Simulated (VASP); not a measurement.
# Be in VASP: further runs

Runs on Be. Level: PBE. Tasks: single point.

Everything below comes from runs of VASP 6.6.1. Logs are shortened: lines on timing, memory, paths and dates and some standing lists are left out, and cuts for length are marked.

## Step 1: The cell of the first run

The structure is trigonal, space group R-3m (No. 166). The conventional cell has a = 3.437 Å, b = 3.437 Å, c = 8.609 Å, α = 90.00°, β = 90.00°, γ = 120.00°. Be (site symmetry 3m) has 4 Be at 2.11 to 2.15 Å within 2.8 Å.

## Step 2: Single point, PBE (equal xy, yz and zx shear strains of +1.5 %)

INCAR

```
SYSTEM = Be
ALGO = Normal
EDIFF = 1E-6
ENCUT = 600
GGA = PE
GGA_COMPAT = .False.
ISIF = 2
ISMEAR = -1
LASPH = .True.
LCHARG = .False.
LREAL = .False.
LWAVE = .False.
NBANDS = 9
NELM = 120
PREC = Accurate
SIGMA = 0.08
```

KPOINTS

```
k-points
0
Gamma
  13 13 13
  0 0 0
```

POSCAR

```
Be
1.0
    0.0367270264      2.4668319366      2.4668319366
    2.4668319366      0.0367270264      2.4668319366
    2.4668319366      2.4668319366      0.0367270264
Be
2
Direct
    0.0000000000      0.0000000000      0.0000000000
    0.2500000000      0.2500000000      0.2500000000
```

Potentials or basis: VASP PAW PBE potentials, release 64 (Be).

Run with:

```sh
$ cat potpaw_PBE.64/Be/POTCAR > POTCAR
$ mpirun -np 1 vasp_std > vasp.out
```

OUTCAR:

```text
SYSTEM = Be
   EDIFF = 1E-6
   ENCUT = 600
   GGA = PE
   ISIF = 2
   ISMEAR = -1
   LASPH = .True.
   LREAL = .False.
   NELM = 120
   PREC = Accurate

 ion  position               nearest neighbor table
   1  0.000  0.000  0.000-   2 2.11   2 2.11   2 2.11   2 2.15
   2  0.250  0.250  0.250-   1 2.11   1 2.11   1 2.11   1 2.15

  LATTYP: Found a trigonal (rhomboedric) cell.
 ALAT       =     3.4888205000
 COS(alpha) =     0.5148312781

  Lattice vectors:

 A1 = (   0.0367270264,   2.4668319366,   2.4668319366)
 A2 = (   2.4668319366,   0.0367270264,   2.4668319366)
 A3 = (   2.4668319366,   2.4668319366,   0.0367270264)

Analysis of symmetry for initial positions (statically):
=====================================================================
 Subroutine PRICEL returns:
 Original cell was already a primitive cell.

 Routine SETGRP: Setting up the symmetry group for a
 trigonal (rhombohedral) supercell.

 Subroutine GETGRP returns: Found 12 space group operations
 (whereof  6 operations were pure point group operations)
 out of a pool of 12 trial point group operations.

The static configuration has the point symmetry C_3v.
 The point group associated with its full space group is D_3d.

Analysis of symmetry for dynamics (positions and initial velocities):
=====================================================================
 Subroutine PRICEL returns:
 Original cell was already a primitive cell.

 Routine SETGRP: Setting up the symmetry group for a
 trigonal (rhombohedral) supercell.

 Subroutine GETGRP returns: Found 12 space group operations
 (whereof  6 operations were pure point group operations)
 out of a pool of 12 trial point group operations.

The dynamic configuration has the point symmetry C_3v.
 The point group associated with its full space group is D_3d.

 Subroutine INISYM returns: Found 12 space group operations
 (whereof  6 operations are pure point group operations),
 and found     1 'primitive' translations

----------------------------------------------------------------------------------------

                                     Primitive cell

  volume of cell :      29.3522

  direct lattice vectors                    reciprocal lattice vectors
     0.036727026  2.466831937  2.466831937    -0.207272772  0.204232096  0.204232096
     2.466831937  0.036727026  2.466831937     0.204232096 -0.207272772  0.204232096
     2.466831937  2.466831937  0.036727026     0.204232096  0.204232096 -0.207272772

  length of vectors
     3.488820500  3.488820500  3.488820500     0.355504571  0.355504571  0.355504571

  position of ions in fractional coordinates (direct lattice)
     0.000000000  0.000000000  0.000000000
     0.250000000  0.250000000  0.250000000

  ion indices of the primitive-cell ions
   primitive index   ion index
                 1           1
                 2           2

----------------------------------------------------------------------------------------

 KPOINTS: k-points

Automatic generation of k-mesh.
 Grid dimensions read from file:
 generate k-points for:   13   13   13

 Generating k-lattice:

  Cartesian coordinates                     Fractional coordinates (reciprocal lattice)
    -0.015944059  0.015710161  0.015710161     0.076923077  0.000000000 -0.000000000
     0.015710161 -0.015944059  0.015710161     0.000000000  0.076923077 -0.000000000
     0.015710161  0.015710161 -0.015944059     0.000000000  0.000000000  0.076923077

  Length of vectors
     0.027346505  0.027346505  0.027346505

  Shift w.r.t. Gamma in fractional coordinates (k-lattice)
     0.000000000  0.000000000  0.000000000

 Subroutine IBZKPT returns following result:
 ===========================================

 Found    231 irreducible k-points:

 Following reciprocal coordinates:
            Coordinates               Weight
  0.000000  0.000000  0.000000      1.000000
  0.076923 -0.000000 -0.000000      6.000000
  0.153846 -0.000000 -0.000000      6.000000
  0.230769  0.000000 -0.000000      6.000000
  0.307692 -0.000000 -0.000000      6.000000
  0.384615  0.000000  0.000000      6.000000
[... 16 lines left out ...]
  0.384615  0.153846  0.000000     12.000000
  0.461538  0.153846 -0.000000     12.000000
 [... further k-points ...]
   k-points           NKPTS =    231   k-points in BZ     NKDIM =    231   number of bands    NBANDS=      9
   number of dos      NEDOS =    301   number of ions     NIONS =      2
   total plane-waves  NPLWV =  21952
   dimension x,y,z NGX =    28 NGY =   28 NGZ =   28
   dimension x,y,z NGXF=    56 NGYF=   56 NGZF=   56
   ions per type =               2
   NGX,Y,Z   is equivalent  to a cutoff of  13.34, 13.34, 13.34 a.u.
   NGXF,Y,Z  is equivalent  to a cutoff of  26.68, 26.68, 26.68 a.u.
 SYSTEM =  Be
   PREC   = accura    normal or accurate (medium, high low for compatibility)
   ISTART =      0    job   : 0-new  1-cont  2-samecut
   ICHARG =      2    charge: 1-file 2-atom 10-const
   ISPIN  =      1    spin polarized calculation?
   LNONCOLLINEAR =      F non collinear calculations
   LSORBIT =      F    spin-orbit coupling
   LASPH  =      T    aspherical Exc in radial PAW
   ENCUT  =  600.0 eV  44.10 Ry    6.64 a.u.   6.97  6.97  6.97*2*pi/ulx,y,z
   NELM   =    120;   NELMIN=  2; NELMDL= -5     # of ELM steps
   EDIFF  = 0.1E-05   stopping-criterion for ELM
   LREAL  =      F    real-space projection
   EDIFFG = 0.1E-04   stopping-criterion for IOM
   NSW    =      0    number of steps for IOM
   IBRION =     -1    ionic relax: 0-MD 1-quasi-New 2-CG
   NFREE  =      0    steps in history (QN), initial steepest desc. (CG)
   ISIF   =      2    stress and relaxation
   ISYM   =      2    0-nonsym 1-usesym 2-fastsym
   POTIM  = 0.5000    time-step for ionic-motion
   TEBEG  =    0.0;   TEEND  =   0.0 temperature during run
   PSTRESS=    0.0 pullay stress
   NELECT =       4.0000    total number of electrons
   NUPDOWN=      -1.0000    fix difference up-down
   EMIN   =  10.00;   EMAX   =-10.00  energy-range for DOS
   EFERMI =   0.00;   METHOD = LEGACY
   ISMEAR =    -1;   SIGMA  =   0.08  broadening in eV -4-tet -1-fermi 0-gaus
   EFERMI_NEDOS =   21; number of points for ismear=-14 and -15
   IALGO  =     38    algorithm
   IMIX   =      4    mixing-type and parameters
     AMIX     =   0.40;   BMIX     =  1.00
     AMIX_MAG =   1.60;   BMIX_MAG =  1.00
  volume/ion in A,a.u.               =      14.68        99.04
  Fermi-wavevector in a.u.,A,eV,Ry     =   0.842457  1.592014  9.656524  0.709735
  Thomas-Fermi vector in A             =   1.957167
   LORBIT       =      0    0 simple, 1 ext, 2 COOP (PROOUT), +10 PAW based schemes
   GGA     = PE    functional components
   LHFCALC =     F    Hartree Fock is set to
   AEXX    =    0.0000 exact exchange contribution
   IVDW    =     0    specifies the selected vdW correction
   LEPSILON=     F    determine dielectric tensor
   LRPA    =     F    only Hartree local field effects (RPA)
 non-spin polarized calculation
  energy-cutoff  :      600.00
  volume of cell :       29.35
 maximum number of plane-waves:       992
   NGX = 13   NGY = 13   NGZ = 13

 number of electron       4.0000000 magnetization

 Free energy of the ion-electron system (eV)
  ---------------------------------------------------
  ext. energy  EPLUGINS =         0.00000000
  ---------------------------------------------------
  free energy    TOTEN  =        -4.27449628 eV

  energy without entropy =       -4.25640902  energy(sigma->0) =       -4.26545265

 E-fermi :   1.7724     XC(G=0):  -8.5482

 val. band max:        1.7642927210   @ k =   0.3846   0.3846   0.1538
 cond. band min:       1.7771819734   @ k =  -0.3077   0.4615   0.1538
 fundamental gap:      0.0128892525
 Fermi energy:         1.7724092948

 k-point     1 :       0.0000    0.0000    0.0000
  band No.  band energies     occupation
      1      -5.5061      2.00000
      2       6.4745      0.00000
      3       6.5896      0.00000
      4       6.5896      0.00000
      5       8.7952      0.00000
      6       9.2259      0.00000
      7       9.2259      0.00000
      8      15.8217      0.00000
      9      16.1683      0.00000

 k-point     2 :       0.0769   -0.0000   -0.0000
  band No.  band energies     occupation
      1      -5.4161      2.00000
      2       5.8728      0.00000
      3       6.2752      0.00000
      4       6.3810      0.00000
      5       9.0999      0.00000
      6       9.4933      0.00000
      7       9.6908      0.00000
      8      15.5965      0.00000
      9      16.3419      0.00000

 k-point     3 :       0.1538   -0.0000   -0.0000
  band No.  band energies     occupation
      1      -5.1465      2.00000
      2       4.4979      0.00000
      3       5.8507      0.00000
      4       5.9481      0.00000
      5       9.6747      0.00000
      6      10.0366      0.00000
      7      10.4567      0.00000
      8      15.1047      0.00000
      9      16.0744      0.00000

 k-point     4 :       0.2308    0.0000   -0.0000
  band No.  band energies     occupation
      1      -4.6983      2.00000
      2       2.9856      0.00000
      3       5.4357      0.00000
      4       5.5121      0.00000
      5      10.1289      0.00000
      6      10.4566      0.00000
      7      11.0966      0.00000
      8      14.5815      0.00000
      9      15.8143      0.00000
[... 205 lines left out ...]
 k-point    22 :       0.3077    0.1538    0.0000
  band No.  band energies     occupation
      1      -4.2008      2.00000
      2       2.6752      0.00003
      3       4.1001      0.00000
      4       4.8312      0.00000
      5       9.1466      0.00000
      6      11.6522      0.00000
      7      12.1351      0.00000
      8      12.7829      0.00000
      9      17.4560      0.00000

 k-point    23 :       0.3846    0.1538    0.0000
  band No.  band energies     occupation
      1      -3.5226      2.00000
      2       1.2805      1.99574
      3       3.9466      0.00000
      4       4.3306      0.00000
      5       9.2559      0.00000
      6      12.0294      0.00000
      7      12.1331      0.00000
      8      13.4022      0.00000
      9      17.1747      0.00000

 k-point    24 :       0.4615    0.1538   -0.0000
  band No.  band energies     occupation
      1      -2.6753      2.00000
      2      -0.0455      2.00000
      3       3.8789      0.00000
      4       3.9596      0.00000
      5       9.2879      0.00000
      6      11.7565      0.00000
      7      12.6795      0.00000
      8      14.1222      0.00000
      9      16.9384      0.00000

 [... further k-points ...]

------------------------ aborting loop because EDIFF is reached ----------------------------------------

  FORCE on cell =-STRESS in cart. coord.  units (eV):
  Direction    XX          YY          ZZ          XY          YZ          ZX
  --------------------------------------------------------------------------------------
  -------------------------------------------------------------------------------------
  Total        0.0081767      0.0081767      0.0081767     -0.0401567     -0.0401567     -0.0401567
  in kB        0.4463217      0.4463217      0.4463217     -2.1919363     -2.1919363     -2.1919363
  external PRESSURE =       0.4463217 kB  Pullay stress =       0.0000000 kB

 VOLUME and BASIS-vectors are now :
 -----------------------------------------------------------------------------
  energy-cutoff  :      600.00
  volume of cell :       29.35
      direct lattice vectors                 reciprocal lattice vectors
     0.036727026  2.466831937  2.466831937    -0.207272772  0.204232096  0.204232096
     2.466831937  0.036727026  2.466831937     0.204232096 -0.207272772  0.204232096
     2.466831937  2.466831937  0.036727026     0.204232096  0.204232096 -0.207272772

 POSITION                                       TOTAL-FORCE (eV/Angst)
 -----------------------------------------------------------------------------------
      0.00000      0.00000      0.00000         0.111015      0.111015      0.111015
      1.24260      1.24260      1.24260        -0.111015     -0.111015     -0.111015
 -----------------------------------------------------------------------------------
    total drift:                                0.000000      0.000000     -0.000000

  FREE ENERGIE OF THE ION-ELECTRON SYSTEM (eV)
  ---------------------------------------------------
  free  energy   TOTEN  =        -4.2744962767 eV

  energy  without entropy=       -4.2564090180  energy(sigma->0) =       -4.26545265
```

Run time: 48 s. Hardware: 1 thread of Intel Xeon 8481C, shared host; peak memory 0.19 GiB.

What came out:

* Free energy: -4.2745 eV
* Pressure: 0.0 GPa
* Largest force: 0.192 eV/Å
* Band gap on the k mesh: zero (bands 2 and 3 overlap by 6.05 eV)

Forces on the atoms (eV/Å):
```
Be   0.111  0.111  0.111
Be  -0.111 -0.111 -0.111
```

Levels at points of the mesh, in eV from the Fermi level:
| k point | band 1 | band 2 | band 3 | band 4 | band 5 |
| --- | --- | --- | --- | --- | --- |
| (0.00, 0.00, 0.00) | -7.28 | 4.70 | 4.82 | 4.82 | 7.02 |

Caveat: the cell differs from its parent crystal (equal xy, yz and zx shear strains of +1.5 %).

## Step 3: Single point, PBE

INCAR

```
SYSTEM = Be
PREC = Accurate
ENCUT = 600
EDIFF = 1E-6
ISMEAR = 0
SIGMA = 0.2
LREAL = .False.
LASPH = .True.
NELM = 120
ALGO = Normal
ISIF = 2
LWAVE = .False.
LCHARG = .False.
GGA = PE
NBANDS = 9
GGA_COMPAT = .False.
```

KPOINTS

```
Automatic mesh
0
Gamma
  13 13 13
  0 0 0
```

POSCAR

```
Be
1.0
    0.0000000000      2.4484684234      2.4484684234
    2.4484684234      0.0000000000      2.4484684234
    2.4484684234      2.4484684234      0.0000000000
Be
2
Direct
    0.0000000000      0.0000000000      0.0000000000
    0.2500000000      0.2500000000      0.2500000000
```

Potentials or basis: VASP PAW PBE potentials, release 64 (Be).

Run with:

```sh
$ cat potpaw_PBE.64/Be/POTCAR > POTCAR
$ mpirun -np 1 vasp_std > vasp.out
```

OUTCAR:

```text
SYSTEM = Be
   PREC = Accurate
   ENCUT = 600
   EDIFF = 1E-6
   ISMEAR = 0
   LREAL = .False.
   LASPH = .True.
   NELM = 120
   ISIF = 2
   GGA = PE

 ion  position               nearest neighbor table
   1  0.000  0.000  0.000-   2 2.12   2 2.12   2 2.12   2 2.12
   2  0.250  0.250  0.250-   1 2.12   1 2.12   1 2.12   1 2.12

  LATTYP: Found a face centered cubic cell.
 ALAT       =     4.8969368468

  Lattice vectors:

 A1 = (   0.0000000000,   2.4484684234,   2.4484684234)
[... 475 lines left out ...]

------------------------ aborting loop because EDIFF is reached ----------------------------------------

  FORCE on cell =-STRESS in cart. coord.  units (eV):
  Direction    XX          YY          ZZ          XY          YZ          ZX
  --------------------------------------------------------------------------------------
  -------------------------------------------------------------------------------------
  Total        0.0043808      0.0043808      0.0043808     -0.0000000      0.0000000      0.0000000
  in kB        0.2390854      0.2390854      0.2390854     -0.0000000      0.0000000      0.0000000
  external PRESSURE =       0.2390854 kB  Pullay stress =       0.0000000 kB

 VOLUME and BASIS-vectors are now :
 -----------------------------------------------------------------------------
  energy-cutoff  :      600.00
  volume of cell :       29.36
      direct lattice vectors                 reciprocal lattice vectors
     0.000000000  2.448468423  2.448468423    -0.204209291  0.204209291  0.204209291
     2.448468423  0.000000000  2.448468423     0.204209291 -0.204209291  0.204209291
     2.448468423  2.448468423  0.000000000     0.204209291  0.204209291 -0.204209291

 POSITION                                       TOTAL-FORCE (eV/Angst)
 -----------------------------------------------------------------------------------
      0.00000      0.00000      0.00000        -0.000000     -0.000000     -0.000000
      1.22423      1.22423      1.22423         0.000000      0.000000      0.000000
 -----------------------------------------------------------------------------------
    total drift:                                0.000000      0.000000      0.000000

  FREE ENERGIE OF THE ION-ELECTRON SYSTEM (eV)
  ---------------------------------------------------
  free  energy   TOTEN  =        -4.2748813116 eV

  energy  without entropy=       -4.2590585663  energy(sigma->0) =       -4.26696994
```

It took 28 s on 1 thread of Intel Xeon (Emerald Rapids), shared host; peak memory 0.16 GiB.

What came out:

```
Free energy            : -4.2749 eV
Pressure               : 0.0 GPa
Band gap on the k mesh : zero (bands 2 and 3 overlap by 6.10 eV)
```

Levels at points of the mesh, in eV from the Fermi level:
```
           k point  band 1  band 2  band 3  band 4  band 5  band 6
(0.00, 0.00, 0.00)   -7.27    4.78    4.78    4.78    7.31    7.31
```

The gap in the log of VASP goes by the Fermi energy; the results here count the filled bands.